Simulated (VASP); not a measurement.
Write the native input for VASP 6.6.1 that does the following.

| Quantity | Value |
| --- | --- |
| Task | relaxation of cell and atoms |
| Functional | BLYP |
| Dispersion | D3(BJ) |
| Potentials or basis | VASP PAW PBE potentials, release 64 (Ti_sv) |
| Cutoff | 500 eV |
| k mesh | 15 × 15 × 15 |
| Occupations | fermi-dirac, width 0.05 eV |
| Spin | no spin polarisation |
| Dipole correction | no |
| Further INCAR settings | ALGO = Normal; EDIFF = 1e-07; IBRION = 2; EDIFFG = -0.03; NSW = 60; ISIF = 3 |

The structure of Ti lies in POSCAR:

```
Ti
1.0
    0.0000000000      2.0300000000      2.0300000000
    2.0300000000      0.0000000000      2.0300000000
    2.0300000000      2.0300000000      0.0000000000
Ti
1
Direct
    0.0000000000      0.0000000000      0.0000000000
```

This isn't the form of Ti at room conditions, which is hcp.

These files were run (other wordings do the same):

INCAR

```
SYSTEM = Ti
PREC = Accurate
ENCUT = 500
EDIFF = 1E-7
ISMEAR = -1
SIGMA = 0.05
LREAL = .FALSE.
LASPH = .TRUE.
NELM = 120
ALGO = Normal
ISIF = 3
LWAVE = .FALSE.
LCHARG = .FALSE.
GGA = B5
ALDAX = 1.0
AGGAX = 1.0
AGGAC = 1.0
ALDAC = 0.0
IVDW = 12
IBRION = 2
NSW = 60
EDIFFG = -0.03
VDW_S6 = 1.0
VDW_S8 = 2.6996
VDW_A1 = 0.4298
VDW_A2 = 4.2359
GGA_COMPAT = .FALSE.
NELMIN = 4
```

KPOINTS

```
Automatic mesh
0
G
  15 15 15
  0 0 0
```

Potentials or basis: VASP PAW PBE potentials, release 64 (Ti_sv).

Run with:

```bash
$ cat potpaw_PBE.64/Ti_sv/POTCAR > POTCAR
$ mpirun -np 1 vasp_std > vasp.out
```

It gave:

```
Relaxed volume                        : 15.51 Å³/atom
Relaxed cell                          : a = 2.799 Å, b = 2.799 Å, c = 2.799 Å, α = 60.00°, β = 60.00°, γ = 60.00°
Space group after relaxing (to 0.1 Å) : Fm-3m (No. 225)
Energy gained by relaxing             : 32.9 meV/atom
Ionic steps                           : 3
Pressure after relaxing               : -0.1 GPa
Band gap on the k mesh                : zero (bands 6 and 7 overlap by 1.21 eV)
Dispersion energy per atom            : -1.603 eV
```

Caveat: the dispersion term is far too large for a dense solid, which distorts pressure and volume; the PAW data sets were made with another functional, which shifts forces and pressure a little.

Wall time 110 s on 1 thread of Intel Xeon 8259CL, on a shared host, peak memory 0.17 GiB.
